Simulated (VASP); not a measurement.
**MoN2: single point with PBEsol**

Crystal: MoN2.

```
Mo N
1.0
     4.28665    0.00000    0.00000
     0.00000    4.28665    0.00000
     0.00000    0.00000    2.72843
Mo N
2 4
Direct
  0.50918 0.49806 0.98052
  0.00918 0.99806 0.98052
  0.88270 0.38827 0.50974
  0.10811 0.61367 0.50974
  0.38270 0.11367 0.50974
  0.60811 0.88827 0.50974
```

This cell differs from its parent crystal: all N atoms moved 0.1 Å in one direction.

| Quantity | Value |
| --- | --- |
| Program | VASP 6.6.1 |
| Task | single point |
| Functional | PBEsol |
| Potentials or basis | VASP PAW PBE potentials, release 64 (Mo_sv, N) |
| Cutoff | 600 eV |
| k mesh | 8 × 8 × 12 |
| Occupations | gaussian, width 0.15 eV |
| Spin | no spin polarisation |

```yaml
Pressure: 2.2 GPa
Largest_force: 1.274 eV/Å
Band_gap_on_the_k_mesh: zero (bands 24 and 25 overlap by 2.46 eV)
```

Forces on the atoms (eV/Å):
```
Mo  -1.027  0.585  0.475
Mo  -1.168 -0.125  0.475
N    0.442 -0.002 -0.254
N    0.568  0.197 -0.228
N    0.525 -0.224 -0.255
N    0.660 -0.432 -0.214
```

Stress tensor (GPa, compression positive):
```
 2.93  0.11 -2.51
 0.11  1.98  0.52
-2.51  0.52  1.83
```

Levels at points of the mesh, in eV from the Fermi level:
| k point | band 20 | band 21 | band 22 | band 23 | band 24 | band 25 | band 26 | band 27 | band 28 | band 29 |
| --- | --- | --- | --- | --- | --- | --- | --- | --- | --- | --- |
| (0.00, 0.00, 0.00) | -3.79 | -3.15 | -3.07 | -2.41 | -1.79 | 0.67 | 0.69 | 1.08 | 1.85 | 2.39 |
| (0.50, 0.00, 0.00) | -4.39 | -2.12 | -2.06 | -1.30 | -1.25 | -0.47 | -0.38 | 2.37 | 2.39 | 3.34 |
| (0.00, 0.50, 0.00) | -4.36 | -2.24 | -1.96 | -1.41 | -1.16 | -0.62 | -0.22 | 2.36 | 2.40 | 3.21 |
| (0.50, 0.50, 0.00) | -4.01 | -1.02 | -0.99 | 0.34 | 0.40 | 0.63 | 0.66 | 1.29 | 1.38 | 3.04 |
| (0.00, 0.00, 0.50) | -2.78 | -2.14 | -2.04 | 0.28 | 1.52 | 2.26 | 2.39 | 2.61 | 2.75 | 3.11 |
| (0.50, 0.00, 0.50) | -4.44 | -2.56 | -2.55 | -1.13 | -1.12 | 2.67 | 2.69 | 3.24 | 3.26 | 3.64 |
| (0.00, 0.50, 0.50) | -4.34 | -2.58 | -2.53 | -1.15 | -1.12 | 2.66 | 2.71 | 3.24 | 3.31 | 3.50 |
| (0.50, 0.50, 0.50) | -5.58 | -5.21 | -5.11 | -1.38 | -1.37 | 2.58 | 2.59 | 3.59 | 3.62 | 4.35 |

Wall time 13 min on 1 thread of Intel Xeon 8259CL, on a shared host, peak memory 0.65 GiB.

Caveat: the cell differs from its parent crystal (all N atoms moved 0.1 Å in one direction); the PAW data sets were made with another functional, which shifts forces and pressure a little.
